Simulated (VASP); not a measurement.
Here is a VASP 6.6.1 calculation.

File INCAR:

```
SYSTEM = Cs2SnW3
PREC = Accurate
ENCUT = 500
EDIFF = 1E-6
ISMEAR = 0
SIGMA = 0.1
LREAL = .False.
LASPH = .True.
NELM = 120
ALGO = Normal
ISIF = 2
LWAVE = .False.
LCHARG = .False.
GGA = PE
NBANDS = 46
GGA_COMPAT = .False.
```

The input KPOINTS:

```
regular mesh
0
Gamma
  4 4 2
  0 0 0
```

POSCAR

```
Cs2SnW3
1.0
    4.2661627618      0.0000000000      0.0000000000
    0.0000000000      4.2661627618      0.0000000000
    0.0000000000      0.0000000000     10.4514785661
Cs Sn W
2 1 3
Direct
    0.5000000000      0.0000000000      0.3454832918
    0.0000000000      0.5000000000      0.6545167082
    0.5000000000      0.5000000000      0.0000000000
    0.0000000000      0.0000000000      0.0000000000
    0.5000000000      0.0000000000      0.8435461545
    0.0000000000      0.5000000000      0.1564538455
```

Potentials or basis: VASP PAW PBE potentials, release 64 (Cs_sv, Sn_d, W_sv).

Command:

```console
$ cat potpaw_PBE.64/Cs_sv/POTCAR potpaw_PBE.64/Sn_d/POTCAR potpaw_PBE.64/W_sv/POTCAR > POTCAR
$ mpirun -np 1 vasp_std > vasp.out
```

Problem. What does it give for the largest force?

Solution. 0.063 eV/Å.

Problem. Estimate the pressure.

Solution. 0.3 GPa.

Stress tensor (GPa, compression positive):
```
-0.12  0.00  0.00
 0.00 -0.12  0.00
 0.00  0.00  1.20
```

Caveat: the k points lie up to 0.37 Å⁻¹ apart.

Run time: the PBE single point behind this (6 atoms in its input) took 59 s of wall time on one MPI rank of Intel Xeon 8481C. The host was shared with other jobs.
